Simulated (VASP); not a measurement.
# AlAs2 (P-4m2) in VASP: single point with PBE

Aim: the single point of AlAs2 with PBE.

Program: VASP 6.6.1. These are calculated values, not measurements. Logs are shortened: lines on timing, memory, paths and dates and some standing lists are left out, and cuts for length are marked.

### Step 1. The cell of the first run

The structure is tetragonal, space group P-4m2 (No. 115). The conventional cell has a = 3.977 Å, b = 3.977 Å, c = 3.960 Å, α = 90.00°, β = 90.00°, γ = 90.00°. Within 3.5 Å of Al (site symmetry -4m2) lie 8 As at 2.63 to 3.00 Å. Within 3.5 Å of As (site symmetry 2mm) lie 4 Al at 2.63 to 3.00 Å and 4 As at 2.86 Å.

### Step 2. Single point, PBE

INCAR

```
ALGO = Normal
EDIFF = 1E-6
ENCUT = 500
GGA = PE
GGA_COMPAT = False
ISIF = 2
ISMEAR = 0
LASPH = True
LCHARG = False
LREAL = False
LWAVE = False
NBANDS = 14
NELM = 120
PREC = Accurate
SIGMA = 0.1
```

KPOINTS

```
Automatic mesh
0
Gamma
  12 12 12
  0.5 0.5 0.5
```

POSCAR

```
AlAs2
1.0
    3.9772331781      0.0000000000      0.0000000000
    0.0000000000      3.9772331781      0.0000000000
    0.0000000000      0.0000000000      3.9603312680
Al As
1 2
Direct
    0.0000000000      0.0000000000      0.0000000000
    0.5000000000      0.0000000000      0.4341788189
    0.0000000000      0.5000000000      0.5658211811
```

Potentials or basis: VASP PAW PBE potentials, release 64 (Al, As).

Started as:

```console
cat potpaw_PBE.64/Al/POTCAR potpaw_PBE.64/As/POTCAR > POTCAR
mpirun -np 1 vasp_std > vasp.out
```

OUTCAR:

```text
EDIFF = 1E-6
   ENCUT = 500
   GGA = PE
   ISIF = 2
   ISMEAR = 0
   LASPH = True
   LREAL = False
   NELM = 120
   PREC = Accurate

 ion  position               nearest neighbor table
   1  0.000  0.000  0.000-   2 2.63   3 2.63   3 2.63   2 2.63   3 3.00   3 3.00   2 3.00   2 3.00

   2  0.500  0.000  0.434-   1 2.63   1 2.63   3 2.86   3 2.86   3 2.86   3 2.86   1 3.00   1 3.00

   3  0.000  0.500  0.566-   1 2.63   1 2.63   2 2.86   2 2.86   2 2.86   2 2.86   1 3.00   1 3.00

  LATTYP: Found a simple tetragonal cell.
 ALAT       =     3.9772331781
 C/A-ratio  =     0.9957503346

  Lattice vectors:

 A1 = (   3.9772331781,   0.0000000000,   0.0000000000)
 A2 = (   0.0000000000,   3.9772331781,   0.0000000000)
 A3 = (   0.0000000000,   0.0000000000,   3.9603312680)

Analysis of symmetry for initial positions (statically):
=====================================================================
 Subroutine PRICEL returns:
 Original cell was already a primitive cell.

 Routine SETGRP: Setting up the symmetry group for a
 simple tetragonal supercell.

 Subroutine GETGRP returns: Found  8 space group operations
 (whereof  8 operations were pure point group operations)
 out of a pool of 16 trial point group operations.

The static configuration has the point symmetry D_2d.

Analysis of symmetry for dynamics (positions and initial velocities):
=====================================================================
 Subroutine PRICEL returns:
 Original cell was already a primitive cell.

 Routine SETGRP: Setting up the symmetry group for a
 simple tetragonal supercell.

 Subroutine GETGRP returns: Found  8 space group operations
 (whereof  8 operations were pure point group operations)
 out of a pool of 16 trial point group operations.

The dynamic configuration has the point symmetry D_2d.

 Subroutine INISYM returns: Found  8 space group operations
 (whereof  8 operations are pure point group operations),
 and found     1 'primitive' translations

----------------------------------------------------------------------------------------

                                     Primitive cell

  volume of cell :      62.6460

  direct lattice vectors                    reciprocal lattice vectors
     3.977233178  0.000000000  0.000000000     0.251431072  0.000000000  0.000000000
     0.000000000  3.977233178  0.000000000     0.000000000  0.251431072  0.000000000
     0.000000000  0.000000000  3.960331268     0.000000000  0.000000000  0.252504130

  length of vectors
     3.977233178  3.977233178  3.960331268     0.251431072  0.251431072  0.252504130

  position of ions in fractional coordinates (direct lattice)
     0.000000000  0.000000000  0.000000000
     0.500000000  0.000000000  0.434178819
     0.000000000  0.500000000  0.565821181

  ion indices of the primitive-cell ions
   primitive index   ion index
                 1           1
                 2           2
                 3           3

----------------------------------------------------------------------------------------

 KPOINTS: Automatic mesh

Automatic generation of k-mesh.
 Grid dimensions read from file:
 generate k-points for:   12   12   12

 Generating k-lattice:

  Cartesian coordinates                     Fractional coordinates (reciprocal lattice)
     0.020952589  0.000000000  0.000000000     0.083333333  0.000000000  0.000000000
     0.000000000  0.020952589  0.000000000     0.000000000  0.083333333  0.000000000
     0.000000000  0.000000000  0.021042011     0.000000000  0.000000000  0.083333333

  Length of vectors
     0.020952589  0.020952589  0.021042011

  Shift w.r.t. Gamma in fractional coordinates (k-lattice)
     0.500000000  0.500000000  0.500000000

 Subroutine IBZKPT returns following result:
 ===========================================

 Found    126 irreducible k-points:

 Following reciprocal coordinates:
            Coordinates               Weight
  0.041667  0.041667  0.041667      8.000000
  0.125000  0.041667  0.041667     16.000000
  0.208333  0.041667  0.041667     16.000000
  0.291667  0.041667  0.041667     16.000000
  0.375000  0.041667  0.041667     16.000000
  0.458333  0.041667  0.041667     16.000000
[... 16 lines left out ...]
  0.125000  0.041667  0.125000     16.000000
  0.208333  0.041667  0.125000     16.000000
 [... further k-points ...]
   k-points           NKPTS =    126   k-points in BZ     NKDIM =    126   number of bands    NBANDS=     14
   number of dos      NEDOS =    301   number of ions     NIONS =      3
   total plane-waves  NPLWV =  27000
   dimension x,y,z NGX =    30 NGY =   30 NGZ =   30
   dimension x,y,z NGXF=    60 NGYF=   60 NGZF=   60
   ions per type =               1   2
   NGX,Y,Z   is equivalent  to a cutoff of  12.54, 12.54, 12.59 a.u.
   NGXF,Y,Z  is equivalent  to a cutoff of  25.08, 25.08, 25.19 a.u.
 SYSTEM =  unknown system
   PREC   = accura    normal or accurate (medium, high low for compatibility)
   ISTART =      0    job   : 0-new  1-cont  2-samecut
   ICHARG =      2    charge: 1-file 2-atom 10-const
   ISPIN  =      1    spin polarized calculation?
   LNONCOLLINEAR =      F non collinear calculations
   LSORBIT =      F    spin-orbit coupling
   LASPH  =      T    aspherical Exc in radial PAW
   ENCUT  =  500.0 eV  36.75 Ry    6.06 a.u.   7.25  7.25  7.22*2*pi/ulx,y,z
   NELM   =    120;   NELMIN=  2; NELMDL= -5     # of ELM steps
   EDIFF  = 0.1E-05   stopping-criterion for ELM
   LREAL  =      F    real-space projection
   EDIFFG = 0.1E-04   stopping-criterion for IOM
   NSW    =      0    number of steps for IOM
   IBRION =     -1    ionic relax: 0-MD 1-quasi-New 2-CG
   NFREE  =      0    steps in history (QN), initial steepest desc. (CG)
   ISIF   =      2    stress and relaxation
   ISYM   =      2    0-nonsym 1-usesym 2-fastsym
   POTIM  = 0.5000    time-step for ionic-motion
   TEBEG  =    0.0;   TEEND  =   0.0 temperature during run
   PSTRESS=    0.0 pullay stress
   NELECT =      13.0000    total number of electrons
   NUPDOWN=      -1.0000    fix difference up-down
   EMIN   =  10.00;   EMAX   =-10.00  energy-range for DOS
   EFERMI =   0.00;   METHOD = LEGACY
   ISMEAR =     0;   SIGMA  =   0.10  broadening in eV -4-tet -1-fermi 0-gaus
   EFERMI_NEDOS =   21; number of points for ismear=-14 and -15
   IALGO  =     38    algorithm
   IMIX   =      4    mixing-type and parameters
     AMIX     =   0.40;   BMIX     =  1.00
     AMIX_MAG =   1.60;   BMIX_MAG =  1.00
  volume/ion in A,a.u.               =      20.88       140.92
  Fermi-wavevector in a.u.,A,eV,Ry     =   0.969225  1.831570 12.781281  0.939398
  Thomas-Fermi vector in A             =   2.099260
   LORBIT       =      0    0 simple, 1 ext, 2 COOP (PROOUT), +10 PAW based schemes
   GGA     = PE    functional components
   LHFCALC =     F    Hartree Fock is set to
   AEXX    =    0.0000 exact exchange contribution
   IVDW    =     0    specifies the selected vdW correction
   LEPSILON=     F    determine dielectric tensor
   LRPA    =     F    only Hartree local field effects (RPA)
 non-spin polarized calculation
 Gauss-broadening in eV      SIGMA  =   0.10
  energy-cutoff  :      500.00
  volume of cell :       62.65
 maximum number of plane-waves:      1604
 NGX is ok and might be reduce to    30

 number of electron      13.0000000 magnetization

 Free energy of the ion-electron system (eV)
  ---------------------------------------------------
  ext. energy  EPLUGINS =         0.00000000
  ---------------------------------------------------
  free energy    TOTEN  =       -12.82581541 eV

  energy without entropy =      -12.82285950  energy(sigma->0) =      -12.82433746

 E-fermi :   5.4392     XC(G=0):  -9.7766

 val. band max:        5.4015144014   @ k =   0.3750   0.1250   0.3750
 cond. band min:       5.4443817570   @ k =   0.4583   0.1250   0.2083
 fundamental gap:      0.0428673555
 Fermi energy:         5.4392283261

 k-point     1 :       0.0417    0.0417    0.0417
  band No.  band energies     occupation
      1      -8.3273      2.00000
      2      -2.8099      2.00000
      3       1.3850      2.00000
      4       1.5672      2.00000
      5       2.3439      2.00000
      6       3.5719      2.00000
      7       6.6550      0.00000
      8       8.0397      0.00000
      9       8.3887      0.00000
     10       8.7732      0.00000
     11      11.5437      0.00000
     12      11.8275      0.00000
     13      12.3114      0.00000
     14      13.2019      0.00000

 k-point     2 :       0.1250    0.0417    0.0417
  band No.  band energies     occupation
      1      -8.2104      2.00000
      2      -3.1426      2.00000
      3       1.1750      2.00000
      4       1.7092      2.00000
      5       2.6785      2.00000
      6       3.8012      2.00000
      7       6.5332      0.00000
      8       7.6817      0.00000
      9       8.1126      0.00000
     10       8.8512      0.00000
     11      10.8152      0.00000
     12      11.7130      0.00000
     13      12.2466      0.00000
     14      13.2754      0.00000

 k-point     3 :       0.2083    0.0417    0.0417
  band No.  band energies     occupation
      1      -7.9781      2.00000
      2      -3.7280      2.00000
      3       1.1336      2.00000
      4       1.9486      2.00000
      5       3.0138      2.00000
      6       4.1672      2.00000
      7       5.8844      0.00000
      8       7.0485      0.00000
      9       8.3682      0.00000
     10       8.8818      0.00000
     11       9.9569      0.00000
     12      11.5549      0.00000
     13      12.1771      0.00000
     14      13.5040      0.00000

 k-point     4 :       0.2917    0.0417    0.0417
  band No.  band energies     occupation
      1      -7.6345      2.00000
      2      -4.4440      2.00000
      3       1.2845      2.00000
      4       2.2912      2.00000
      5       3.3217      2.00000
      6       4.4458      2.00000
      7       5.2017      1.99922
      8       6.2442      0.00000
      9       8.0136      0.00000
     10       9.0455      0.00000
     11       9.9416      0.00000
     12      11.5641      0.00000
     13      12.3274      0.00000
     14      13.7918      0.00000

 k-point     5 :       0.3750    0.0417    0.0417
  band No.  band energies     occupation
      1      -7.1890      2.00000
      2      -5.1835      2.00000
      3       1.5618      2.00000
      4       2.7110      2.00000
      5       3.5987      2.00000
      6       4.1136      2.00000
      7       4.9614      2.00000
      8       5.7471      0.00001
      9       7.4830      0.00000
     10       8.3290      0.00000
     11      10.9229      0.00000
[... 276 lines left out ...]
 k-point    22 :       0.0417    0.0417    0.1250
  band No.  band energies     occupation
      1      -8.2507      2.00000
      2      -2.8362      2.00000
      3       1.0818      2.00000
      4       1.5040      2.00000
      5       1.8735      2.00000
      6       4.6205      2.00000
      7       6.5002      0.00000
      8       7.9799      0.00000
      9       8.2002      0.00000
     10       8.7170      0.00000
     11      11.0438      0.00000
     12      11.1464      0.00000
     13      12.4089      0.00000
     14      13.4631      0.00000

 k-point    23 :       0.1250    0.0417    0.1250
  band No.  band energies     occupation
      1      -8.1341      2.00000
      2      -3.1436      2.00000
      3       0.8627      2.00000
      4       1.5264      2.00000
      5       2.3578      2.00000
      6       4.7565      2.00000
      7       6.2877      0.00000
      8       7.6589      0.00000
      9       8.0554      0.00000
     10       8.8298      0.00000
     11      10.6110      0.00000
     12      11.0330      0.00000
     13      12.3040      0.00000
     14      13.9301      0.00000

 k-point    24 :       0.2083    0.0417    0.1250
  band No.  band energies     occupation
      1      -7.9024      2.00000
      2      -3.7008      2.00000
      3       0.7849      2.00000
      4       1.7433      2.00000
      5       2.8149      2.00000
      6       4.7584      2.00000
      7       5.8644      0.00000
      8       6.9953      0.00000
      9       8.2936      0.00000
     10       8.9514      0.00000
     11      10.2516      0.00000
     12      10.9518      0.00000
     13      11.8800      0.00000
     14      14.4440      0.00000

 [... further k-points ...]

------------------------ aborting loop because EDIFF is reached ----------------------------------------

  FORCE on cell =-STRESS in cart. coord.  units (eV):
  Direction    XX          YY          ZZ          XY          YZ          ZX
  --------------------------------------------------------------------------------------
  -------------------------------------------------------------------------------------
  Total        0.0173701      0.0173701      0.0932214      0.0000000      0.0000000      0.0000000
  in kB        0.4442408      0.4442408      2.3841444      0.0000000      0.0000000      0.0000000
  external PRESSURE =       1.0908754 kB  Pullay stress =       0.0000000 kB

 VOLUME and BASIS-vectors are now :
 -----------------------------------------------------------------------------
  energy-cutoff  :      500.00
  volume of cell :       62.65
      direct lattice vectors                 reciprocal lattice vectors
     3.977233178  0.000000000  0.000000000     0.251431072  0.000000000  0.000000000
     0.000000000  3.977233178  0.000000000     0.000000000  0.251431072  0.000000000
     0.000000000  0.000000000  3.960331268     0.000000000  0.000000000  0.252504130

 POSITION                                       TOTAL-FORCE (eV/Angst)
 -----------------------------------------------------------------------------------
      0.00000      0.00000      0.00000         0.000000      0.000000      0.000000
      1.98862      0.00000      1.71949         0.000000      0.000000      0.030799
      0.00000      1.98862      2.24084         0.000000     -0.000000     -0.030799
 -----------------------------------------------------------------------------------
    total drift:                                0.000000     -0.000000     -0.000000

  FREE ENERGIE OF THE ION-ELECTRON SYSTEM (eV)
  ---------------------------------------------------
  free  energy   TOTEN  =       -12.8258154122 eV

  energy  without entropy=      -12.8228594981  energy(sigma->0) =      -12.82433746
```

Wall time 66 s (1 thread of Intel Xeon (Emerald Rapids), shared host); peak memory 0.23 GiB.

Results:

```
Free energy            : -12.8258 eV
Pressure               : 0.1 GPa
Largest force          : 0.031 eV/Å
Band gap on the k mesh : zero (an odd number of electrons rules out a gap without spin polarisation)
```

Forces on the atoms (eV/Å):
```
Al   0.000  0.000  0.000
As   0.000  0.000  0.031
As   0.000  0.000 -0.031
```

Caveat: an odd number of electrons without spin polarisation forces a metal; a magnetic or distorted state may lie lower.

The gap in the log of VASP goes by the Fermi energy; the results here count the filled bands.